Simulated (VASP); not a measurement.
# Ni3O (Pm-3m) in VASP: single point with PBE

Aim: the single point of Ni3O with PBE.

Program: VASP 6.6.1. These are calculated values, not measurements. Logs are shortened: lines on timing, memory, paths and dates and some standing lists are left out, and cuts for length are marked.

**1. The cell of the first run**

The structure is cubic, space group Pm-3m (No. 221). The conventional cell has a = 3.738 Å, b = 3.738 Å, c = 3.738 Å, α = 90.00°, β = 90.00°, γ = 90.00°. Ni (site symmetry 4/mmm) has 2 O at 1.87 Å within 2.5 Å. Ni (site symmetry 4/mmm) has 2 O at 1.87 Å within 2.5 Å. O (site symmetry m-3m) has 6 Ni at 1.87 Å within 2.5 Å.

**2. Single point, PBE**

File INCAR:

```
SYSTEM = Ni3O
ALGO = Normal
EDIFF = 1E-6
ENCUT = 600
GGA = PE
GGA_COMPAT = .False.
ISIF = 2
ISMEAR = 0
LASPH = .True.
LCHARG = .True.
LELF = .True.
LREAL = .False.
LVHAR = .True.
LWAVE = .False.
NBANDS = 46
NELM = 120
PREC = Accurate
SIGMA = 0.2
```

File KPOINTS:

```
k-points
0
Gamma
  6 6 4
  0 0 0
```

File POSCAR:

```
Ni3O
1.0
    0.0000000000      3.7381292846      0.0000000000
    0.0000000000      0.0000000000      3.7381292846
    7.4762585693      0.0000000000      0.0000000000
Ni O
6 2
Direct
    0.0000000000      0.0000000000      0.2500000000
    0.0000000000      0.0000000000      0.7500000000
    0.5000000000      0.0000000000      0.5000000000
    0.5000000000      1.0000000000      1.0000000000
    0.0000000000      0.5000000000      0.5000000000
    1.0000000000      0.5000000000      0.0000000000
    0.0000000000      0.0000000000      0.0000000000
    0.0000000000      0.0000000000      0.5000000000
```

Potentials or basis: VASP PAW PBE potentials, release 64 (Ni, O).

Started as:

```bash
$ cat potpaw_PBE.64/Ni/POTCAR potpaw_PBE.64/O/POTCAR > POTCAR
$ mpirun -np 1 vasp_std > vasp.out
```

OUTCAR:

```text
SYSTEM = Ni3O
   EDIFF = 1E-6
   ENCUT = 600
   GGA = PE
   ISIF = 2
   ISMEAR = 0
   LASPH = .True.
   LREAL = .False.
   NELM = 120
   PREC = Accurate

 ion  position               nearest neighbor table
   1  0.000  0.000  0.250-   7 1.87   8 1.87   5 2.64   6 2.64   3 2.64   4 2.64   5 2.64   6 2.64
                             3 2.64   4 2.64
   2  0.000  0.000  0.750-   7 1.87   8 1.87   5 2.64   6 2.64   3 2.64   4 2.64   5 2.64   6 2.64
                             3 2.64   4 2.64
   3  0.500  0.000  0.500-   8 1.87   8 1.87   5 2.64   5 2.64   5 2.64   5 2.64   2 2.64   2 2.64
                             1 2.64   1 2.64
   4  0.500  0.000  0.000-   7 1.87   7 1.87   6 2.64   6 2.64   6 2.64   6 2.64   2 2.64   2 2.64
                             1 2.64   1 2.64
   5  0.000  0.500  0.500-   8 1.87   8 1.87   3 2.64   3 2.64   3 2.64   3 2.64   1 2.64   2 2.64
                             1 2.64   2 2.64
   6  0.000  0.500  0.000-   7 1.87   7 1.87   4 2.64   4 2.64   4 2.64   4 2.64   1 2.64   2 2.64
                             1 2.64   2 2.64
   7  0.000  0.000  0.000-   4 1.87   6 1.87   6 1.87   4 1.87   1 1.87   2 1.87
   8  0.000  0.000  0.500-   3 1.87   5 1.87   5 1.87   3 1.87   1 1.87   2 1.87

  LATTYP: Found a simple tetragonal cell.
 ALAT       =     3.7381292846
 C/A-ratio  =     2.0000000000

  Lattice vectors:

 A1 = (   0.0000000000,   3.7381292846,   0.0000000000)
 A2 = (   0.0000000000,   0.0000000000,   3.7381292846)
 A3 = (   7.4762585693,   0.0000000000,   0.0000000000)

Analysis of symmetry for initial positions (statically):
=====================================================================
 Subroutine PRICEL returns following result:

  LATTYP: Found a simple cubic cell.
 ALAT       =     3.7381292846

  Lattice vectors:

 A1 = (   0.0000000000,   3.7381292846,   0.0000000000)
 A2 = (   0.0000000000,   0.0000000000,   3.7381292846)
 A3 = (   3.7381292846,   0.0000000000,   0.0000000000)

   2 primitive cells build up your supercell.

 Routine SETGRP: Setting up the symmetry group for a
 simple tetragonal supercell.

 Subroutine GETGRP returns: Found 16 space group operations
 (whereof 16 operations were pure point group operations)
 out of a pool of 16 trial point group operations.

The static configuration has the point symmetry D_4h.

Analysis of symmetry for dynamics (positions and initial velocities):
=====================================================================
 Subroutine PRICEL returns following result:

  LATTYP: Found a simple cubic cell.
 ALAT       =     3.7381292846

  Lattice vectors:

 A1 = (   0.0000000000,   3.7381292846,   0.0000000000)
 A2 = (   0.0000000000,   0.0000000000,   3.7381292846)
 A3 = (   3.7381292846,   0.0000000000,   0.0000000000)

   2 primitive cells build up your supercell.

 Routine SETGRP: Setting up the symmetry group for a
 simple tetragonal supercell.

 Subroutine GETGRP returns: Found 16 space group operations
 (whereof 16 operations were pure point group operations)
 out of a pool of 16 trial point group operations.

The dynamic configuration has the point symmetry D_4h.

 Subroutine INISYM returns: Found 16 space group operations
 (whereof 16 operations are pure point group operations),
 and found     2 'primitive' translations

----------------------------------------------------------------------------------------

                                     Primitive cell

  volume of cell :      52.2352

  direct lattice vectors                    reciprocal lattice vectors
     0.000000000  3.738129285  0.000000000     0.000000000  0.267513487  0.000000000
     0.000000000  0.000000000  3.738129285     0.000000000  0.000000000  0.267513487
     3.738129285  0.000000000  0.000000000     0.267513487  0.000000000  0.000000000

  length of vectors
     3.738129285  3.738129285  3.738129285     0.267513487  0.267513487  0.267513487

  position of ions in fractional coordinates (direct lattice)
     0.000000000  0.000000000  0.500000000
     0.500000000  0.000000000  0.000000000
     0.000000000  0.500000000  0.000000000
     0.000000000  0.000000000  0.000000000

  ion indices of the primitive-cell ions
   primitive index   ion index
                 1           1
                 2           3
                 3           5
                 4           7

----------------------------------------------------------------------------------------

 KPOINTS: k-points

Automatic generation of k-mesh.
 Grid dimensions read from file:
 generate k-points for:    6    6    4

 Generating k-lattice:

  Cartesian coordinates                     Fractional coordinates (reciprocal lattice)
     0.000000000  0.044585581  0.000000000     0.166666667  0.000000000  0.000000000
     0.000000000  0.000000000  0.044585581     0.000000000  0.166666667  0.000000000
     0.033439186  0.000000000  0.000000000     0.000000000  0.000000000  0.250000000

  Length of vectors
     0.044585581  0.044585581  0.033439186

  Shift w.r.t. Gamma in fractional coordinates (k-lattice)
     0.000000000  0.000000000  0.000000000

 Subroutine IBZKPT returns following result:
 ===========================================

 Found     30 irreducible k-points:

 Following reciprocal coordinates:
            Coordinates               Weight
  0.000000  0.000000  0.000000      1.000000
  0.166667  0.000000  0.000000      4.000000
  0.333333  0.000000  0.000000      4.000000
  0.500000  0.000000  0.000000      2.000000
  0.166667  0.166667  0.000000      4.000000
  0.333333  0.166667  0.000000      8.000000
[... 16 lines left out ...]
  0.333333  0.000000  0.500000      4.000000
  0.500000  0.000000  0.500000      2.000000
 [... further k-points ...]
   k-points           NKPTS =     30   k-points in BZ     NKDIM =     30   number of bands    NBANDS=     46
   number of dos      NEDOS =    301   number of ions     NIONS =      8
   total plane-waves  NPLWV =  54000
   dimension x,y,z NGX =    30 NGY =   30 NGZ =   60
   dimension x,y,z NGXF=    60 NGYF=   60 NGZF=  120
   ions per type =               6   2
   NGX,Y,Z   is equivalent  to a cutoff of  13.34, 13.34, 13.34 a.u.
   NGXF,Y,Z  is equivalent  to a cutoff of  26.68, 26.68, 26.68 a.u.
 SYSTEM =  Ni3O
   PREC   = accura    normal or accurate (medium, high low for compatibility)
   ISTART =      0    job   : 0-new  1-cont  2-samecut
   ICHARG =      2    charge: 1-file 2-atom 10-const
   ISPIN  =      1    spin polarized calculation?
   LNONCOLLINEAR =      F non collinear calculations
   LSORBIT =      F    spin-orbit coupling
   LASPH  =      T    aspherical Exc in radial PAW
   ENCUT  =  600.0 eV  44.10 Ry    6.64 a.u.   7.47  7.47 14.93*2*pi/ulx,y,z
   NELM   =    120;   NELMIN=  2; NELMDL= -5     # of ELM steps
   EDIFF  = 0.1E-05   stopping-criterion for ELM
   LREAL  =      F    real-space projection
   EDIFFG = 0.1E-04   stopping-criterion for IOM
   NSW    =      0    number of steps for IOM
   IBRION =     -1    ionic relax: 0-MD 1-quasi-New 2-CG
   NFREE  =      0    steps in history (QN), initial steepest desc. (CG)
   ISIF   =      2    stress and relaxation
   ISYM   =      2    0-nonsym 1-usesym 2-fastsym
   POTIM  = 0.5000    time-step for ionic-motion
   TEBEG  =    0.0;   TEEND  =   0.0 temperature during run
   PSTRESS=    0.0 pullay stress
   NELECT =      72.0000    total number of electrons
   NUPDOWN=      -1.0000    fix difference up-down
   EMIN   =  10.00;   EMAX   =-10.00  energy-range for DOS
   EFERMI =   0.00;   METHOD = LEGACY
   ISMEAR =     0;   SIGMA  =   0.20  broadening in eV -4-tet -1-fermi 0-gaus
   EFERMI_NEDOS =   21; number of points for ismear=-14 and -15
   IALGO  =     38    algorithm
   IMIX   =      4    mixing-type and parameters
     AMIX     =   0.40;   BMIX     =  1.00
     AMIX_MAG =   1.60;   BMIX_MAG =  1.00
  volume/ion in A,a.u.               =      13.06        88.13
  Fermi-wavevector in a.u.,A,eV,Ry     =   1.446066  2.732668 28.451223  2.091106
  Thomas-Fermi vector in A             =   2.564176
   LORBIT       =      0    0 simple, 1 ext, 2 COOP (PROOUT), +10 PAW based schemes
   GGA     = PE    functional components
   LHFCALC =     F    Hartree Fock is set to
   AEXX    =    0.0000 exact exchange contribution
   IVDW    =     0    specifies the selected vdW correction
   LEPSILON=     F    determine dielectric tensor
   LRPA    =     F    only Hartree local field effects (RPA)
 non-spin polarized calculation
 Gauss-broadening in eV      SIGMA  =   0.20
  energy-cutoff  :      600.00
  volume of cell :      104.47
 maximum number of plane-waves:      3526
 NGX is ok and might be reduce to    30

 number of electron      71.9999969 magnetization

 Free energy of the ion-electron system (eV)
  ---------------------------------------------------
  ext. energy  EPLUGINS =         0.00000000
  ---------------------------------------------------
  free energy    TOTEN  =       -41.55759645 eV

  energy without entropy =      -41.32446122  energy(sigma->0) =      -41.44102884

 E-fermi :   5.8080     XC(G=0): -11.1774

 val. band max:        5.8050708314   @ k =   0.1667   0.0000   0.0000
 cond. band min:       5.8338000933   @ k =   0.5000   0.1667   0.0000
 fundamental gap:      0.0287292619
 Fermi energy:         5.8080158368

 k-point     1 :       0.0000    0.0000    0.0000
  band No.  band energies     occupation
      1     -16.8010      2.00000
      2     -16.5408      2.00000
      3      -3.4239      2.00000
      4      -1.8721      2.00000
      5      -1.8721      2.00000
      6      -1.5851      2.00000
[... 38 lines left out ...]
     45      12.9623      0.00000
     46      12.9625      0.00000

 k-point     2 :       0.1667    0.0000    0.0000
  band No.  band energies     occupation
      1     -16.7382      2.00000
      2     -16.4772      2.00000
      3      -3.4539      2.00000
      4      -2.3528      2.00000
      5      -2.1407      2.00000
      6      -1.9429      2.00000
[... 1070 lines left out ...]
 k-point    24 :       0.5000    0.0000    0.5000
  band No.  band energies     occupation
      1     -16.4121      2.00000
      2     -16.4121      2.00000
      3      -3.4836      2.00000
      4      -3.4836      2.00000
      5      -2.7828      2.00000
      6      -2.7828      2.00000
[... 38 lines left out ...]
     45      11.9869      0.00000
     46      11.9869      0.00000

 [... further k-points ...]
[... 5 lines left out ...]
  --------------------------------------------------------------------------------------
  -------------------------------------------------------------------------------------
  Total        0.4808607      0.5105547      0.5105547     -0.0000000      0.0000000      0.0000000
  in kB        7.3745743      7.8299665      7.8299665     -0.0000000      0.0000000      0.0000000
  external PRESSURE =       7.6781691 kB  Pullay stress =       0.0000000 kB

 VOLUME and BASIS-vectors are now :
 -----------------------------------------------------------------------------
  energy-cutoff  :      600.00
  volume of cell :      104.47
      direct lattice vectors                 reciprocal lattice vectors
     0.000000000  3.738129285  0.000000000     0.000000000  0.267513487  0.000000000
     0.000000000  0.000000000  3.738129285     0.000000000  0.000000000  0.267513487
     7.476258569  0.000000000  0.000000000     0.133756744  0.000000000  0.000000000

 POSITION                                       TOTAL-FORCE (eV/Angst)
 -----------------------------------------------------------------------------------
      1.86906      0.00000      0.00000        -0.000000      0.000000     -0.000000
      5.60719      0.00000      0.00000        -0.000000      0.000000     -0.000000
      3.73813      1.86906      0.00000         0.000000     -0.000000      0.000000
      0.00000      1.86906      0.00000         0.000000     -0.000000      0.000000
      3.73813      0.00000      1.86906         0.000000      0.000000      0.000000
      0.00000      0.00000      1.86906         0.000000      0.000000      0.000000
      0.00000      0.00000      0.00000         0.000000      0.000000      0.000000
      3.73813      0.00000      0.00000         0.000000      0.000000      0.000000
 -----------------------------------------------------------------------------------
    total drift:                                0.000000      0.000000      0.000000

  FREE ENERGIE OF THE ION-ELECTRON SYSTEM (eV)
  ---------------------------------------------------
  free  energy   TOTEN  =       -41.5575964468 eV

  energy  without entropy=      -41.3244612234  energy(sigma->0) =      -41.44102884
```

Run time: 3.9 min. Hardware: 1 thread of Intel Xeon 8481C, shared host; peak memory 0.3 GiB.

What came out:

```yaml
Free_energy: -41.5576 eV
Pressure: 0.8 GPa
Band_gap_on_the_k_mesh: zero (bands 36 and 37 overlap by 1.19 eV)
```

Levels at points of the mesh, in eV from the Fermi level:
| k point | band 34 | band 35 | band 36 | band 37 | band 38 | band 39 |
| --- | --- | --- | --- | --- | --- | --- |
| (0.00, 0.00, 0.00) | -0.27 | -0.27 | -0.27 | -0.27 | 0.09 | 0.86 |
| (0.50, 0.00, 0.00) | -0.45 | -0.36 | -0.27 | 0.34 | 0.34 | 1.27 |
| (0.50, 0.50, 0.00) | 0.34 | 0.34 | 0.92 | 0.92 | 0.92 | 1.27 |
| (0.00, 0.00, 0.50) | -0.46 | -0.27 | -0.27 | -0.12 | -0.12 | 1.27 |
| (0.50, 0.00, 0.50) | -0.47 | -0.41 | -0.41 | -0.04 | -0.04 | 2.21 |
| (0.50, 0.50, 0.50) | 0.38 | 0.38 | 0.38 | 0.38 | 0.38 | 1.36 |

Caveat: the run has no spin polarisation. Spin polarisation is off, so any magnetic state and its effect on volume and gap are missing.

The gap in the log of VASP goes by the Fermi energy; the results here count the filled bands.